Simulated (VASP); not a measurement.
# B17N16 in VASP: further runs

The runs below take B17N16 through single point, with PBE.

Program: VASP 6.6.1. These are calculated values, not measurements. Logs are shortened: lines on timing, memory, paths and dates and some standing lists are left out, and cuts for length are marked.

## Step 1: The cell of the first run

The cell holds a slab with vacuum, 33 atoms: a = 10.040 Å, b = 10.040 Å, c = 12.000 Å, α = 90.00°, β = 90.00°, γ = 120.00°.

## Step 2: Single point, PBE, collinear spin

INCAR reads:

```
SYSTEM = B17N16
PREC = Accurate
ENCUT = 520
EDIFF = 1E-6
ISMEAR = 0
SIGMA = 0.05
LREAL = Auto
LASPH = .True.
NELM = 200
ALGO = Normal
ISIF = 2
LWAVE = .False.
LCHARG = .False.
ISPIN = 2
MAGMOM = 0 0.06 0 0 0 0 0 0 0 0 0 0 0 0 0 0 0.18 0 0 0 0 0 0 0 0 0 0 0 0 0 0 0 0
LORBIT = 11
GGA = PE
NBANDS = 92
GGA_COMPAT = .False.
NELMDL = -8
```

KPOINTS reads:

```
Automatic mesh
0
Gamma
  1 1 1
  0 0 0
```

POSCAR reads:

```
B17N16
1.0
   10.0400000000      0.0000000000      0.0000000000
   -5.0200000000      8.6948950000      0.0000000000
    0.0000000000      0.0000000000     12.0000000000
B N
17 16
Direct
    0.0007118608      0.0005398570      0.0802046667
   -0.0063123947      0.2463317843      0.1106010833
    0.0007722673      0.5001052917      0.0842415000
    0.0021896365      0.7510505877      0.0773362500
    0.2524751222      0.0007341089      0.0801472500
    0.2553805738      0.2496607492      0.0877017500
    0.2545561454      0.5047081075      0.0910648333
    0.2523574388      0.7513312122      0.0826329167
    0.5025011076      0.0012231315      0.0800276667
    0.5028836163      0.2509365553      0.0772120833
    0.5028455161      0.5014396379      0.0802650833
    0.5024107077      0.7516246027      0.0796854167
    0.7515172537      0.0003096070      0.0791831667
    0.7519534488      0.2514965391      0.0804769167
    0.7522474496      0.5011674092      0.0761755000
    0.7521131986      0.7511919350      0.0761852500
    0.1057002698      0.2840324121      0.2353304167
    0.1689891666      0.0845669787      0.0830670000
    0.1719720374      0.3350002501      0.1057515833
    0.1689127015      0.5840704229      0.0878238333
    0.1689728032      0.8343726980      0.0797809167
    0.4187809336      0.0843377637      0.0789331667
    0.4196273512      0.3345353797      0.0797155000
    0.4190156694      0.5845853228      0.0827183333
    0.4187044192      0.8343421053      0.0810373333
    0.6684926230      0.0843003855      0.0809267500
    0.6686030107      0.3346612006      0.0756031667
    0.6687918273      0.5844948099      0.0769644167
    0.6681610935      0.8337235815      0.0764958333
    0.9168181786      0.0817534887      0.0819756667
    0.9169915123      0.3351631043      0.0872468333
    0.9189718966      0.5846842314      0.0771020000
    0.9188627822      0.8342082337      0.0755514167
```

Potentials or basis: VASP PAW PBE potentials, release 64 (B, N).

The run is started by

```console
cat potpaw_PBE.64/B/POTCAR potpaw_PBE.64/N/POTCAR > POTCAR
mpirun -np 1 vasp_gam > vasp.out
```

OUTCAR:

```text
SYSTEM = B17N16
   PREC = Accurate
   ENCUT = 520
   EDIFF = 1E-6
   ISMEAR = 0
   LREAL = Auto
   LASPH = .True.
   NELM = 200
   ISIF = 2
   ISPIN = 2
   LORBIT = 11
   GGA = PE
   NELMDL = -8

 ion  position               nearest neighbor table
   1  0.001  0.001  0.080-  30 1.44  33 1.45  18 1.46
   2  0.994  0.246  0.111-  31 1.47  30 1.47  19 1.55  17 1.80
   3  0.001  0.500  0.084-  31 1.43  32 1.45  20 1.46
   4  0.002  0.751  0.077-  32 1.45  33 1.45  21 1.45
   5  0.252  0.001  0.080-  22 1.45  21 1.45  18 1.46
   6  0.255  0.250  0.088-  23 1.43  18 1.44  19 1.48
   7  0.255  0.505  0.091-  24 1.43  20 1.44  19 1.49
   8  0.252  0.751  0.083-  25 1.45  21 1.45  20 1.46
   9  0.503  0.001  0.080-  26 1.44  22 1.45  25 1.45
  10  0.503  0.251  0.077-  27 1.44  22 1.45  23 1.45
  11  0.503  0.501  0.080-  28 1.44  23 1.45  24 1.45
  12  0.502  0.752  0.080-  29 1.44  25 1.45  24 1.45
  13  0.752  0.000  0.079-  30 1.44  29 1.45  26 1.45
  14  0.752  0.251  0.080-  31 1.44  27 1.45  26 1.45
  15  0.752  0.501  0.076-  27 1.45  32 1.45  28 1.45
  16  0.752  0.751  0.076-  29 1.45  28 1.45  33 1.45
  17  0.106  0.284  0.235-  19 1.67   2 1.80
  18  0.169  0.085  0.083-   6 1.44   5 1.46   1 1.46
  19  0.172  0.335  0.106-   6 1.48   7 1.49   2 1.55  17 1.67
  20  0.169  0.584  0.088-   7 1.44   8 1.46   3 1.46
  21  0.169  0.834  0.080-   5 1.45   8 1.45   4 1.45
  22  0.419  0.084  0.079-   5 1.45  10 1.45   9 1.45
  23  0.420  0.335  0.080-   6 1.43  10 1.45  11 1.45
  24  0.419  0.585  0.083-   7 1.43  11 1.45  12 1.45
  25  0.419  0.834  0.081-   8 1.45  12 1.45   9 1.45
  26  0.668  0.084  0.081-   9 1.44  13 1.45  14 1.45
  27  0.669  0.335  0.076-  10 1.44  15 1.45  14 1.45
  28  0.669  0.584  0.077-  11 1.44  16 1.45  15 1.45
  29  0.668  0.834  0.076-  12 1.44  16 1.45  13 1.45
  30  0.917  0.082  0.082-   1 1.44  13 1.44   2 1.47
  31  0.917  0.335  0.087-   3 1.43  14 1.44   2 1.47
  32  0.919  0.585  0.077-   4 1.45   3 1.45  15 1.45
  33  0.919  0.834  0.076-   1 1.45   4 1.45  16 1.45

  LATTYP: Found a hexagonal cell.
 ALAT       =    10.0400000000
 C/A-ratio  =     1.1952191235

  Lattice vectors:

 A1 = (  10.0400000000,   0.0000000000,   0.0000000000)
 A2 = (  -5.0200000000,   8.6948950000,   0.0000000000)
 A3 = (   0.0000000000,   0.0000000000,  12.0000000000)

Analysis of symmetry for initial positions (statically):
=====================================================================
 Subroutine PRICEL returns:
 Original cell was already a primitive cell.

 Routine SETGRP: Setting up the symmetry group for a
 hexagonal supercell.

 Subroutine GETGRP returns: Found  1 space group operations
 (whereof  1 operations were pure point group operations)
 out of a pool of 24 trial point group operations.

The static configuration has the point symmetry C_1 .

Analysis of symmetry for dynamics (positions and initial velocities):
=====================================================================
 Subroutine PRICEL returns:
 Original cell was already a primitive cell.

 Routine SETGRP: Setting up the symmetry group for a
 hexagonal supercell.

 Subroutine GETGRP returns: Found  1 space group operations
 (whereof  1 operations were pure point group operations)
 out of a pool of 24 trial point group operations.

The dynamic configuration has the point symmetry C_1 .

Analysis of structural, dynamic, and magnetic symmetry:
=====================================================================
 Subroutine PRICEL returns:
 Original cell was already a primitive cell.

 Routine SETGRP: Setting up the symmetry group for a
 hexagonal supercell.

 Subroutine GETGRP returns: Found  1 space group operations
 (whereof  1 operations were pure point group operations)
 out of a pool of 24 trial point group operations.

The overall configuration has the point symmetry C_1 .

 Subroutine INISYM returns: Found  1 space group operations
 (whereof  1 operations are pure point group operations),
 and found     1 'primitive' translations

----------------------------------------------------------------------------------------

                                     Primitive cell

  volume of cell :    1047.5609

  direct lattice vectors                    reciprocal lattice vectors
    10.040000000  0.000000000  0.000000000     0.099601594  0.057505007  0.000000000
    -5.020000000  8.694895000  0.000000000     0.000000000  0.115010014  0.000000000
     0.000000000  0.000000000 12.000000000     0.000000000  0.000000000  0.083333333
[... 114 lines left out ...]
   ISTART =      0    job   : 0-new  1-cont  2-samecut
   ICHARG =      2    charge: 1-file 2-atom 10-const
   ISPIN  =      2    spin polarized calculation?
   LNONCOLLINEAR =      F non collinear calculations
   LSORBIT =      F    spin-orbit coupling
   LASPH  =      T    aspherical Exc in radial PAW
   ENCUT  =  520.0 eV  38.22 Ry    6.18 a.u.  18.67 18.67 22.31*2*pi/ulx,y,z
   NELM   =    200;   NELMIN=  2; NELMDL= -8     # of ELM steps
   EDIFF  = 0.1E-05   stopping-criterion for ELM
   LREAL  =      T    real-space projection
   EDIFFG = 0.1E-04   stopping-criterion for IOM
   NSW    =      0    number of steps for IOM
   IBRION =     -1    ionic relax: 0-MD 1-quasi-New 2-CG
   NFREE  =      0    steps in history (QN), initial steepest desc. (CG)
   ISIF   =      2    stress and relaxation
   ISYM   =      2    0-nonsym 1-usesym 2-fastsym
   POTIM  = 0.5000    time-step for ionic-motion
   TEBEG  =    0.0;   TEEND  =   0.0 temperature during run
   PSTRESS=    0.0 pullay stress
   NELECT =     131.0000    total number of electrons
   NUPDOWN=      -1.0000    fix difference up-down
   EMIN   =  10.00;   EMAX   =-10.00  energy-range for DOS
   EFERMI =   0.00;   METHOD = LEGACY
   ISMEAR =     0;   SIGMA  =   0.05  broadening in eV -4-tet -1-fermi 0-gaus
   EFERMI_NEDOS =   21; number of points for ismear=-14 and -15
   IALGO  =     38    algorithm
   IMIX   =      4    mixing-type and parameters
     AMIX     =   0.40;   BMIX     =  1.00
     AMIX_MAG =   1.60;   BMIX_MAG =  1.00
  volume/ion in A,a.u.               =      31.74       214.22
  Fermi-wavevector in a.u.,A,eV,Ry     =   0.818664  1.547050  9.118762  0.670210
  Thomas-Fermi vector in A             =   1.929331
   LORBIT       =     11    0 simple, 1 ext, 2 COOP (PROOUT), +10 PAW based schemes
   GGA     = PE    functional components
   LHFCALC =     F    Hartree Fock is set to
   AEXX    =    0.0000 exact exchange contribution
   IVDW    =     0    specifies the selected vdW correction
   LEPSILON=     F    determine dielectric tensor
   LRPA    =     F    only Hartree local field effects (RPA)
 spin polarized calculation
 Gauss-broadening in eV      SIGMA  =   0.05
  energy-cutoff  :      520.00
  volume of cell :     1047.56
 maximum number of plane-waves:     14138
 NGX is ok and might be reduce to    80
   NGX = 37   NGY = 37   NGZ = 45

 number of electron     130.9999999 magnetization       0.9999979

 Free energy of the ion-electron system (eV)
  ---------------------------------------------------
  ext. energy  EPLUGINS =         0.00000000
  ---------------------------------------------------
  free energy    TOTEN  =      -282.41264528 eV

  energy without entropy =     -282.41264528  energy(sigma->0) =     -282.41264528

 E-fermi :  -1.5875     XC(G=0):  -3.6908

 val. band max:       -1.8646708303   @ k =   0.0000   0.0000   0.0000
 cond. band min:      -0.6674658785   @ k =   0.0000   0.0000   0.0000
 fundamental gap:      1.1972049518
 Fermi energy:        -1.5875391284

 spin component 1

 k-point     1 :       0.0000    0.0000    0.0000
  band No.  band energies     occupation
      1     -21.5875      1.00000
      2     -20.7791      1.00000
      3     -20.3467      1.00000
      4     -20.3091      1.00000
      5     -20.2357      1.00000
      6     -20.2122      1.00000
[... 69 lines left out ...]
     76       2.0428      0.00000
     77       2.3048      0.00000
 Fermi energy:        -1.5875391284

 spin component 2

 k-point     1 :       0.0000    0.0000    0.0000
  band No.  band energies     occupation
      1     -21.5515      1.00000
      2     -20.7363      1.00000
      3     -20.3404      1.00000
      4     -20.3012      1.00000
      5     -20.2254      1.00000
      6     -20.1990      1.00000
[... 69 lines left out ...]
     76       2.0608      0.00000
     77       2.3673      0.00000
 [bands above 77 left out]

------------------------ aborting loop because EDIFF is reached ----------------------------------------

  FORCE on cell =-STRESS in cart. coord.  units (eV):
  Direction    XX          YY          ZZ          XY          YZ          ZX
  --------------------------------------------------------------------------------------
  -------------------------------------------------------------------------------------
  Total        4.0919355      3.3720623     -0.3759821      0.3641345      0.4772147      0.1472868
  in kB        6.2583530      5.1573532     -0.5750406      0.5569204      0.7298692      0.2252657
  external PRESSURE =       3.6135552 kB  Pullay stress =       0.0000000 kB

 VOLUME and BASIS-vectors are now :
 -----------------------------------------------------------------------------
  energy-cutoff  :      520.00
  volume of cell :     1047.56
      direct lattice vectors                 reciprocal lattice vectors
    10.040000000  0.000000000  0.000000000     0.099601594  0.057505007  0.000000000
    -5.020000000  8.694895000  0.000000000     0.000000000  0.115010014  0.000000000
     0.000000000  0.000000000 12.000000000     0.000000000  0.000000000  0.083333333

 POSITION                                       TOTAL-FORCE (eV/Angst)
 -----------------------------------------------------------------------------------
      0.00444      0.00469      0.96246        -0.016021     -0.027449     -0.009355
      8.74004      2.14183      1.32721        -0.009445     -0.039314      0.044144
     -2.50278      4.34836      1.01090        -0.022089      0.004398      0.010705
     -3.74829      6.53031      0.92804        -0.038549     -0.012949     -0.003611
      2.53117      0.00638      0.96177        -0.005675      0.000059      0.008454
      1.31072      2.17077      1.05242        -0.016197     -0.032666      0.002157
[... 25 lines left out ...]
      6.29136      5.08377      0.92522        -0.004054     -0.016239      0.005606
      5.03766      7.25335      0.90662         0.002023     -0.010336     -0.006303
 -----------------------------------------------------------------------------------
    total drift:                               -0.023392     -0.010260     -0.002313

  FREE ENERGIE OF THE ION-ELECTRON SYSTEM (eV)
  ---------------------------------------------------
  free  energy   TOTEN  =      -282.4126452848 eV

  energy  without entropy=     -282.4126452848  energy(sigma->0) =     -282.41264528

 total charge

# of ion       s       p       d       tot
------------------------------------------
    1        0.737   1.420   0.000   2.157
    2        0.698   1.416   0.000   2.113
    3        0.737   1.421   0.000   2.158
    4        0.739   1.424   0.000   2.162
    5        0.738   1.421   0.000   2.159
    6        0.738   1.415   0.000   2.152
[... 25 lines left out ...]
   32        1.223   2.792   0.000   4.015
   33        1.223   2.792   0.000   4.015
--------------------------------------------------
tot         32.196  68.109   0.000 100.305

 magnetization (x)

# of ion       s       p       d       tot
------------------------------------------
    1        0.000   0.005   0.000   0.005
    2        0.013   0.113   0.000   0.126
    3        0.000   0.007   0.000   0.007
    4        0.000   0.002   0.000   0.002
    5       -0.000  -0.001   0.000  -0.001
    6        0.001   0.001   0.000   0.002
[... 25 lines left out ...]
   32       -0.000  -0.000   0.000  -0.000
   33       -0.000  -0.000   0.000  -0.000
--------------------------------------------------
tot          0.048   0.514   0.000   0.562
```

It took 24 min on 1 thread of Intel Xeon 8259CL, shared host; peak memory 1.4 GiB.

Results:

* Free energy: -282.4126 eV
* Largest force: 0.277 eV/Å
* Band gap on the k mesh: 1.20 eV
* Net moment: 1.00 μB per cell
* Site moments: B +0.01, +0.13, +0.00, -0.00, +0.30 (each value once); N +0.01, +0.03, +0.00, -0.00 (each value once) μB
* Valence electrons inside the program's atomic spheres: B 2.16, 2.11, 2.15, 2.17, 1.58 (each value once); N 4.01, 3.98, 4.02 (each value once)

Forces on the atoms (eV/Å):
```
B   -0.016 -0.027 -0.009
B   -0.009 -0.039  0.044
B   -0.022  0.004  0.011
B   -0.039 -0.013 -0.004
B   -0.006  0.000  0.008
B   -0.016 -0.033  0.002
B    0.003 -0.013  0.016
B   -0.014  0.009 -0.009
B   -0.007  0.009  0.000
B   -0.006 -0.018 -0.001
B    0.002 -0.008  0.000
B    0.021 -0.005 -0.014
B    0.010 -0.010 -0.021
B   -0.016 -0.025 -0.001
B    0.004  0.001  0.006
B    0.017 -0.013 -0.015
B    0.077  0.263 -0.042
N    0.018 -0.011  0.017
N    0.046  0.008  0.015
N   -0.016  0.006  0.008
N    0.030 -0.009  0.006
N    0.002 -0.008 -0.002
N    0.015  0.000  0.001
N    0.008  0.002 -0.013
N   -0.027 -0.013 -0.008
N   -0.018 -0.013 -0.004
N    0.004 -0.016  0.003
N    0.001 -0.010 -0.001
N   -0.027  0.000 -0.016
N   -0.002  0.005  0.001
N   -0.017  0.002  0.022
N   -0.004 -0.016  0.006
N    0.002 -0.010 -0.006
```

Levels at points of the mesh, in eV from the valence-band top:
Spin up:
| k point | band 63 | band 64 | band 65 | band 66 | band 67 | band 68 | band 69 | band 70 |
| --- | --- | --- | --- | --- | --- | --- | --- | --- |
| (0.00, 0.00, 0.00) | -2.82 | -2.70 | -1.71 | 0.00 | 1.25 | 2.69 | 3.05 | 3.15 |
Spin down:
```tsv
k point	band 61	band 62	band 63	band 64	band 65	band 66	band 67	band 68	band 69	band 70
(0.00, 0.00, 0.00)	-2.91	-2.82	-2.81	-2.65	-1.29	1.20	1.46	2.72	3.07	3.19
```

Caveat: the k points lie up to 0.72 Å⁻¹ apart.

## Step 3: Single point, PBE, collinear spin

INCAR reads:

```
  ALGO = Normal
  EDIFF = 1E-6
  ENCUT = 520
  GGA = PE
  GGA_COMPAT = False
  ISIF = 2
  ISMEAR = 0
  ISPIN = 2
  LASPH = True
  LCHARG = False
  LORBIT = 11
  LREAL = Auto
  LWAVE = False
  MAGMOM = 0 0.06 0 0 0 0 0 0 0 0 0 0 0 0 0 0 0.18 0 0 0 0 0 0 0 0 0 0 0 0 0 0 0 0
  NBANDS = 92
  NELM = 200
  NELMDL = -8
  PREC = Accurate
  SIGMA = 0.05
```

KPOINTS reads:

```
k-points
0
Gamma
  1 1 1
```

POSCAR reads:

```
B17N16
1.0
   10.0400000000      0.0000000000      0.0000000000
   -5.0200000000      8.6948950000      0.0000000000
    0.0000000000      0.0000000000     12.0000000000
B N
17 16
Direct
    0.0013922808     -0.0000624504      0.0864318333
   -0.0010721870      0.2490946699      0.1050745833
    0.0014198064      0.4996559475      0.0803405833
    0.0024371743      0.7502042290      0.0791346667
    0.2526225699     -0.0000243821      0.0807770833
    0.2551436733      0.2487857530      0.0813675000
    0.2571645474      0.5061605689      0.0850921667
    0.2528696184      0.7511591572      0.0806289167
    0.5026616426      0.0002503768      0.0830053333
    0.5028989300      0.2499578201      0.0798753333
    0.5035646517      0.5011201400      0.0793360000
    0.5038352922      0.7515990705      0.0806306667
    0.7526526532      0.0001511232      0.0876370833
    0.7520449013      0.2502099220      0.0832781667
    0.7524712172      0.5000004025      0.0788621667
    0.7526834721      0.7504173426      0.0813440000
    0.1448502691      0.3592361955      0.2208881667
    0.1692347396      0.0838563318      0.0828930833
    0.1716070542      0.3353913992      0.0871590833
    0.1693388126      0.5842676651      0.0806670833
    0.1692180342      0.8338145544      0.0797179167
    0.4188423453      0.0833944516      0.0808800833
    0.4196516741      0.3338234677      0.0790148333
    0.4217077254      0.5855722237      0.0787293333
    0.4191211961      0.8336736671      0.0817835000
    0.6688363273      0.0833640889      0.0861140833
    0.6687049528      0.3334806228      0.0798045000
    0.6695760430      0.5836837593      0.0796476667
    0.6696502966      0.8338434219      0.0823620000
    0.9181455487      0.0819159978      0.0936600000
    0.9176469361      0.3339705655      0.0840252500
    0.9192029737      0.5836939952      0.0774326667
    0.9193456417      0.8335211639      0.0815705833
```

Potentials or basis: VASP PAW PBE potentials, release 64 (B, N).

The run is started by

```console
cat potpaw_PBE.64/B/POTCAR potpaw_PBE.64/N/POTCAR > POTCAR
mpirun -np 1 vasp_gam > vasp.out
```

Run time: 24 min. Hardware: 1 thread of Intel Xeon 8259CL, shared host; peak memory 1.4 GiB.

It converged, with:

```yaml
Free_energy: -282.3320 eV
Largest_force: 0.358 eV/Å
Band_gap_on_the_k_mesh: 0.98 eV
Net_moment: 1.00 μB per cell
Site_moments: B +0.00, +0.09, -0.00, +0.02, +0.26 (each value once); N +0.00, +0.03, -0.00, +0.01, +0.02, +0.04 (each value once) μB
Valence_electrons_inside_the_program's_atomic_spheres: B 2.16, 2.11, 2.15, 2.17, 1.57 (each value once); N 4.01, 3.99, 4.02, 4.03 (each value once)
```

Forces in eV/Å, atoms in the order of the input:
```
B    0.000  0.013 -0.002
B   -0.023 -0.017  0.081
B   -0.028  0.016 -0.003
B   -0.010  0.024  0.001
B   -0.029 -0.002  0.012
B   -0.005 -0.021  0.017
B   -0.005 -0.002 -0.076
B   -0.033  0.020  0.002
B    0.005  0.033 -0.005
B    0.022  0.004 -0.018
B    0.042  0.013 -0.014
B    0.038  0.033 -0.008
B    0.031  0.003 -0.003
B   -0.009  0.008 -0.008
B    0.008  0.037 -0.007
B    0.017  0.017 -0.006
B   -0.095 -0.341  0.047
N    0.004  0.024  0.017
N    0.005  0.011  0.045
N   -0.003 -0.003  0.004
N    0.017  0.006  0.015
N    0.050  0.047 -0.001
N    0.045  0.020 -0.024
N    0.018  0.005 -0.029
N    0.012  0.037 -0.003
N   -0.026  0.036  0.000
N    0.004 -0.016 -0.024
N   -0.004 -0.013 -0.007
N   -0.008  0.010 -0.006
N   -0.001  0.003  0.002
N   -0.034  0.010  0.005
N   -0.002 -0.016 -0.002
N   -0.003  0.001 -0.004
```

Levels at points of the mesh, in eV from the valence-band top:
Spin up:
| k point | band 64 | band 65 | band 66 | band 67 | band 68 | band 69 |
| --- | --- | --- | --- | --- | --- | --- |
| (0.00, 0.00, 0.00) | -2.92 | -1.75 | 0.00 | 1.03 | 2.61 | 2.93 |
Spin down:
| k point | band 62 | band 63 | band 64 | band 65 | band 66 | band 67 | band 68 | band 69 |
| --- | --- | --- | --- | --- | --- | --- | --- | --- |
| (0.00, 0.00, 0.00) | -2.98 | -2.95 | -2.86 | -1.39 | 0.98 | 1.23 | 2.63 | 2.94 |

Caveat: the k points lie up to 0.72 Å⁻¹ apart.
